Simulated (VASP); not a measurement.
## PbSO: relaxation of cell and atoms with r2SCAN

The system is PbSO, a slab with vacuum.

```
Pb O S
1.0
     3.51901    0.00000    0.00000
    -1.75950    3.04755    0.00000
     0.00000    0.00000   29.78068
Pb O S
1 1 1
Direct
  0.33333 0.66667 0.31003
  0.66667 0.33333 0.34766
  0.66667 0.33333 0.24893
```

| Item | Value |
| --- | --- |
| Program | VASP 6.6.1 |
| Task | relaxation of cell and atoms |
| Functional | r2SCAN |
| Potentials or basis | VASP PAW PBE potentials, release 64 (Pb_d, O, S) |
| Cutoff | 770 eV |
| k mesh | 12 × 12 × 1 |
| Occupations | fermi-dirac, width 0.02 eV |
| Spin | no spin polarisation |
| Dipole correction | yes |
| Further INCAR settings | ALGO = Normal; EDIFF = 1e-07; IBRION = 2; EDIFFG = -0.005; NSW = 80; ISIF = 3 |

- Relaxed cell: a = 3.486 Å, b = 3.486 Å, c = 29.781 Å, α = 90.00°, β = 90.00°, γ = 120.00°
- Space group after relaxing (to 0.1 Å): P3m1 (No. 156)
- Energy gained by relaxing: 4.9 meV/atom
- Ionic steps: 8
- Band gap on the k mesh: zero (bands 13 and 14 overlap by 0.08 eV)

Forces in eV/Å, atoms in the order of the input:
```
Pb   0.000  0.000  0.002
O    0.000  0.000 -0.002
S    0.000  0.000  0.000
```

Step by step:
```
step  energy change (eV)  largest force (eV/Å)  pressure (GPa)  volume (Å³)
   1              0.0000                0.3037           -0.46       319.38
   2             -0.0123                0.0794            0.13       310.12
   3             -0.0137                0.1219           -0.03       312.32
   4             -0.0146                0.0422           -0.01       312.87
   5             -0.0147                0.0362           -0.01       313.02
   6             -0.0147                0.0544            0.00       313.33
   7             -0.0147                0.0356            0.00       313.17
   8             -0.0148                0.0024           -0.01       313.38
```

Final structure:
```
Pb O S
1.0
     3.48583    0.00000    0.00000
    -1.74292    3.01882    0.00000
     0.00000    0.00000   29.78068
Pb O S
1 1 1
Direct
  0.33333 0.66667 0.30994
  0.66667 0.33333 0.34706
  0.66667 0.33333 0.24963
```

Levels at points of the mesh, in eV from the Fermi level:
```tsv
k point	band 10	band 11	band 12	band 13	band 14	band 15	band 16	band 17
(0.00, 0.00, 0.00)	-2.47	-1.67	-0.73	0.11	0.11	5.04	6.38	6.76
(0.50, 0.00, 0.00)	-3.89	-3.36	-0.93	-0.71	0.48	3.44	6.15	7.57
```

Run time: 100 min on 1 thread of AMD EPYC 9R45 96-Core Processor (Zen 5), with other jobs on the host, peak memory 0.87 GiB.

Caveat: the relaxation moved the vacuum too, so the length across it says nothing of the material; the PAW data sets were made with another functional, which shifts forces and pressure a little; spin-orbit coupling is left out, which moves the levels of the heavy elements.
